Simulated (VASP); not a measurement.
# TaN (P6_3mc) in VASP: further runs, part 2 of 2

VASP 6.6.1. Earlier steps stand in the parts before.

### Step 3. Single point, PBE

File INCAR:

```
PREC = Accurate
ENCUT = 700
EDIFF = 1E-6
ISMEAR = 0
SIGMA = 0.1
LREAL = F
LASPH = T
NELM = 120
ALGO = Normal
ISIF = 2
LWAVE = F
LCHARG = F
GGA = PE
NBANDS = 24
ISYM = -1
GGA_COMPAT = F
```

File KPOINTS:

```
explicit points
432
Reciprocal
  0.04166667   0.04166667   0.08333333 2
  0.04166667   0.04166667   0.25000000 2
  0.04166667   0.04166667   0.41666667 2
  0.04166667   0.04166667   0.58333333 2
  0.04166667   0.04166667   0.75000000 2
  0.04166667   0.04166667   0.91666667 2
[... 424 lines left out ...]
  0.45833333   0.95833333   0.75000000 2
  0.45833333   0.95833333   0.91666667 2
```

File POSCAR:

```
TaN
1.0
    3.0500010905      0.0000000000      0.0000000000
   -1.5250005453      2.6413784260      0.0000000000
    0.0000000000      0.0000000000      4.9400000000
Ta N
2 2
Direct
    0.3333333333      0.6666666667      0.0000000000
    0.6666666667      0.3333333333      0.5000000000
    0.3333333333      0.6666666667      0.3850000000
    0.6666666667      0.3333333333      0.8850000000
```

Potentials or basis: VASP PAW PBE potentials, release 64 (Ta_pv, N).

Launch:

```sh
> cat potpaw_PBE.64/Ta_pv/POTCAR potpaw_PBE.64/N/POTCAR > POTCAR
> mpirun -np 1 vasp_std > vasp.out
```

Run time: 5.4 min. Hardware: 1 thread of Intel Xeon 6975P-C (Granite Rapids), shared host; peak memory 0.62 GiB.

It converged, with:

```
Free energy            : -37.6790 eV
Pressure               : 140.4 GPa
Largest force          : 2.325 eV/Å
Band gap on the k mesh : zero (bands 16 and 17 overlap by 2.02 eV)
```

Forces in eV/Å, atoms in the order of the input:
```
Ta  -0.027  0.016  2.325
Ta   0.027 -0.016  2.325
N   -0.030  0.017 -2.325
N    0.030 -0.017 -2.325
```

Stress tensor (GPa, compression positive):
```
149.06   0.17   0.00
  0.17 149.26   0.00
  0.00   0.00 122.80
```

Levels at points of the mesh, in eV from the Fermi level:
| k point | band 13 | band 14 | band 15 | band 16 | band 17 | band 18 | band 19 | band 20 |
| --- | --- | --- | --- | --- | --- | --- | --- | --- |
| (0.04, 0.04, 0.08) | -7.80 | -7.61 | -1.09 | -0.85 | 0.02 | 1.65 | 2.76 | 3.11 |

Caveat: the stress differs along the axes, from 123 to 149 GPa; spin-orbit coupling is left out, which moves the levels of the heavy elements; forces of over 1 eV/Å act on the atoms, so gaps and moduli don't describe the material at rest.

### Step 4. Single point, PBE

File INCAR:

```
SYSTEM = TaN
PREC = Accurate
ENCUT = 520
EDIFF = 1E-6
ISMEAR = 0
SIGMA = 0.1
LREAL = .False.
LASPH = .True.
NELM = 60
ALGO = Fast
ISIF = 2
LWAVE = .False.
LCHARG = .False.
GGA = PE
NBANDS = 24
```

File KPOINTS:

```
regular mesh
0
Gamma
  24 24 12
  0 0 0
```

POSCAR is that of step 3.

Potentials or basis: VASP PAW PBE potentials, release 64 (Ta_pv, N).

Launch:

```sh
> cat potpaw_PBE.64/Ta_pv/POTCAR potpaw_PBE.64/N/POTCAR > POTCAR
> mpirun -np 1 vasp_std > vasp.out
```

OUTCAR:

```text
SYSTEM = TaN
   PREC = Accurate
   ENCUT = 520
   EDIFF = 1E-6
   ISMEAR = 0
   LREAL = .False.
   LASPH = .True.
   NELM = 60
   ISIF = 2
   GGA = PE

 ion  position               nearest neighbor table
   1  0.333  0.667  0.000-   4 1.85   4 1.85   4 1.85   3 1.90   2 3.03   2 3.03   2 3.03   2 3.03
                             2 3.03   2 3.03
   2  0.667  0.333  0.500-   3 1.85   3 1.85   3 1.85   4 1.90   1 3.03   1 3.03   1 3.03   1 3.03
                             1 3.03   1 3.03
   3  0.333  0.667  0.385-   2 1.85   2 1.85   2 1.85   1 1.90
   4  0.667  0.333  0.885-   1 1.85   1 1.85   1 1.85   2 1.90

[... 854 lines left out ...]
  -------------------------------------------------------------------------------------
  Total       36.9920064     36.9920064     30.5637380     -0.0000000      0.0000000      0.0000000
  in kB     1489.2269959   1489.2269960   1230.4372786     -0.0000000      0.0000000      0.0000000
  external PRESSURE =    1402.9637568 kB  Pullay stress =       0.0000000 kB

 VOLUME and BASIS-vectors are now :
 -----------------------------------------------------------------------------
  energy-cutoff  :      520.00
  volume of cell :       39.80
      direct lattice vectors                 reciprocal lattice vectors
     3.050001090  0.000000000  0.000000000     0.327868735  0.189295103  0.000000000
    -1.525000545  2.641378426  0.000000000     0.000000000  0.378590205  0.000000000
     0.000000000  0.000000000  4.940000000     0.000000000  0.000000000  0.202429150

 POSITION                                       TOTAL-FORCE (eV/Angst)
 -----------------------------------------------------------------------------------
     -0.00000      1.76092      0.00000         0.000000     -0.000000      2.366535
      1.52500      0.88046      2.47000        -0.000000      0.000000      2.366535
     -0.00000      1.76092      1.90190        -0.000000      0.000000     -2.366535
      1.52500      0.88046      4.37190         0.000000     -0.000000     -2.366535
 -----------------------------------------------------------------------------------
    total drift:                               -0.000000      0.000000      0.000200

  FREE ENERGIE OF THE ION-ELECTRON SYSTEM (eV)
  ---------------------------------------------------
  free  energy   TOTEN  =       -37.6716313788 eV

  energy  without entropy=      -37.6646087147  energy(sigma->0) =      -37.66812005
```

It took 6 min on 1 thread of Oxide Virtual Turin-like, shared host; peak memory 0.4 GiB.

What came out:

```yaml
Free_energy: -37.6716 eV
Pressure: 140.3 GPa
Largest_force: 2.367 eV/Å
Band_gap_on_the_k_mesh: zero (bands 16 and 17 overlap by 2.86 eV)
```

Forces on the atoms (eV/Å):
```
Ta   0.000  0.000  2.367
Ta   0.000  0.000  2.367
N    0.000  0.000 -2.367
N    0.000  0.000 -2.367
```

Levels at points of the mesh, in eV from the Fermi level:
```tsv
k point	band 14	band 15	band 16	band 17	band 18	band 19
(0.00, 0.00, 0.00)	-7.56	-0.82	-0.82	-0.35	2.15	2.68
(0.50, 0.00, 0.00)	-5.22	-2.44	-1.04	0.44	1.44	2.04
(0.00, 0.00, 0.50)	-8.46	1.22	1.22	1.22	1.22	1.87
(0.50, 0.00, 0.50)	-6.51	-0.46	-0.46	2.16	2.16	2.28
```

Caveat: the stress differs along the axes, from 123 to 149 GPa; spin-orbit coupling is left out, which moves the levels of the heavy elements; forces of over 1 eV/Å act on the atoms, so gaps and moduli don't describe the material at rest.

### Step 5. Summary

```csv
k mesh,cutoff (eV),gap on the mesh (eV),pressure (GPa),largest force (eV/Å)
"6 × 6 × 4, shifted",700,none,140.0,2.33
"12 × 12 × 6, shifted",700,none,140.4,2.33
24 × 24 × 12,520,none,140.3,2.37
```

Alike in all rows: task single point; level PBE; potentials or basis VASP PAW PBE potentials, release 64 (Ta_pv, N); no spin polarisation; cell as given; smearing gaussian 0.1 eV.

Caveats: spin-orbit coupling is left out, which moves the levels of the heavy elements; forces of over 1 eV/Å act on the atoms, so gaps and moduli don't describe the material at rest; the stress differs along the axes, from 123 to 149 GPa (at least some runs); the stress differs along the axes, from 124 to 148 GPa (at least some runs).

Total energies depend on the potentials used, so only differences within one code and one set of settings carry meaning.
